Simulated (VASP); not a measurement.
Set up this calculation in VASP 6.6.1, as the native input.

```yaml
Task: single point
Functional: PBE
Potentials_or_basis: VASP PAW PBE potentials, release 64 (Cr_pv, O)
Cutoff: 520 eV
k_mesh: 9 × 9 × 1
Occupations: gaussian, width 0.01 eV
Spin: no spin polarisation
Dipole_correction: yes
Further_INCAR_settings: ALGO = Normal; EDIFF = 1e-07; NBANDS = 19
```

The structure of CrO2 lies in POSCAR:

```
CrO2
1.0
    2.5992218032      0.0000000000      0.0000000000
   -1.2996109016      2.2509921116      0.0000000000
    0.0000000000      0.0000000000     28.8147732808
Cr O
1 2
Direct
    0.3333333333      0.6666666667      0.3123397818
    0.6666666667      0.3333333333      0.3520775642
    0.6666666667      0.3333333333      0.2726019994
```

One way to write it, as run:

INCAR

```
PREC     = Accurate       # precision mode
ENCUT    = 520            # plane-wave cutoff, eV
EDIFF    = 1E-7           # SCF threshold, eV
ISMEAR   = 0              # smearing method
SIGMA    = 0.01           # smearing width, eV
LREAL    = False          # projectors in reciprocal space
LASPH    = True           # aspherical terms in the spheres
NELM     = 80             # most SCF steps
ALGO     = Normal         # electronic algorithm
ISIF     = 2              # what is computed and relaxed
LWAVE    = False          # write WAVECAR
LCHARG   = True           # write CHGCAR
LDIPOL   = True         
IDIPOL   = 3            
DIPOL    = 0.5 0.5 0.312
GGA      = PE             # functional
LELF     = True           # ELF
LVHAR    = True         
LVACPOTAV= True         
NBANDS   = 19             # bands
```

KPOINTS

```
regular mesh
0
Gamma
  9 9 1
```

Potentials or basis: VASP PAW PBE potentials, release 64 (Cr_pv, O).

The run is started by

```bash
$ cat potpaw_PBE.64/Cr_pv/POTCAR potpaw_PBE.64/O/POTCAR > POTCAR
$ mpirun -np 1 vasp_std > vasp.out
```

It gave:

The largest force is 0.644 eV/Å and the band gap on the k mesh is 0.40 eV (least direct gap 1.65 eV). The ionisation potential of the upper face is 7.21 eV.

It took 89 s on 1 thread of Intel(R) Xeon(R) Platinum 8259CL CPU @ 2.50GHz (Skylake/Cascade Lake), on a shared host, peak memory 0.28 GiB.
